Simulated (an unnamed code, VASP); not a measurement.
# SnO2 in VASP and in the unnamed code

The input INCAR:

```
ALGO     = Normal         # electronic algorithm
EDIFF    = 1E-6           # SCF threshold, eV
ENCUT    = 520            # plane-wave cutoff, eV
GGA      = PE             # functional
ISIF     = 2              # what is computed and relaxed
ISMEAR   = 0              # smearing method
LASPH    = True           # aspherical terms in the spheres
LCHARG   = False          # write CHGCAR
LREAL    = False          # projectors in reciprocal space
LWAVE    = False          # write WAVECAR
NBANDS   = 35             # bands
NELM     = 80             # most SCF steps
PREC     = Accurate       # precision mode
SIGMA    = 0.05           # smearing width, eV
```

KPOINTS

```
k-points
0
Gamma
  6 6 8
```

Contents of POSCAR:

```
SnO2
1.0
    4.7774634334      0.0000000000      0.0000000000
    0.0000000000      4.7774769549      0.0000000000
    0.0000000000      0.0000000000      3.3064824423
Sn O
2 4
Direct
    0.5000000000      0.5000000000      0.5000000000
    0.0000000000      0.0000000000      0.0000000000
    0.2699560347      0.2700139271      0.0000000000
    0.7699560347      0.2299860729      0.5000000000
    0.2300439653      0.7700139271      0.5000000000
    0.7300439653      0.7299860729      0.0000000000
```

Input for the unnamed code:

```yaml
crystal:
  lattice:
    - [4.7774634334, 0.0, 0.0]
    - [0.0, 4.7774769549, 0.0]
    - [0.0, 0.0, 3.3064824423]
  atoms:
    - { symbol: Sn, position: [0.5, 0.5, 0.5] }
    - { symbol: Sn, position: [0.0, 0.0, 0.0] }
    - { symbol: O, position: [0.2699560347, 0.2700139271, 0.0] }
    - { symbol: O, position: [0.7699560347, 0.2299860729, 0.5] }
    - { symbol: O, position: [0.2300439653, 0.7700139271, 0.5] }
    - { symbol: O, position: [0.7300439653, 0.7299860729, 0.0] }
basis:
  ecutwfc: 520.0
kpoints:
  mp_grid: { grid: [6, 6, 8] }
hamiltonian:
  xc: pbe
  pseudopotentials: { kind: paw, paw: { folder: soft_1 } }
scf:
  occupations: { method: gaussian, width: 0.05 }
output:
  forces: true
  stress: true
  eigenvalues: true
```

Alike in both runs: task single point; functional PBE; k mesh 6 × 6 × 8; occupations gaussian, width 0.05 eV; no spin polarisation.

|  | VASP | unnamed code |
| --- | --- | --- |
| version | VASP 6.6.1 | unnamed code |
| potentials or method | VASP PAW PBE potentials, release 64 (Sn_d, O) | scalar-relativistic, plane waves, PAW |
| plane-wave cutoff (eV) | 520 | 520 |
| valence electrons in the cell | 52 | 52 |

|  | VASP | unnamed code | unnamed code less VASP |
| --- | --- | --- | --- |
| gap on the k mesh at the Fermi level (eV) | 0.46 | 0.47 | +0.013 |
| least direct gap on the mesh (eV) | 0.46 | 0.47 | +0.013 |
| pressure (GPa) | 13.1 | 12.9 | -0.19 |
| traceless stress, the component that is largest in VASP (GPa) | -14.16 | -14.07 | +0.097 |
| rms of the force components (eV/Å) | 2.435 | 2.423 | -0.0118 |

Atom by atom the forces differ by 0.012 eV/Å (rms over components). With one functional, cell and mesh, what is left measures potentials, basis and numerics.

Cost of the runs:

- unnamed code: 2.9 s of wall time on 2 threads of an AMD EPYC 9R45 (Zen 5), started by `dft run input.yaml --threads 2 --pin off --max-ram 4096MiB --backend cpu --events-out ev --progress --plain --runs-dir out`.

Each time is that of a single run on a shared host, so it is rough. A run may also have computed things that aren't shown. The unnamed code was a development build.
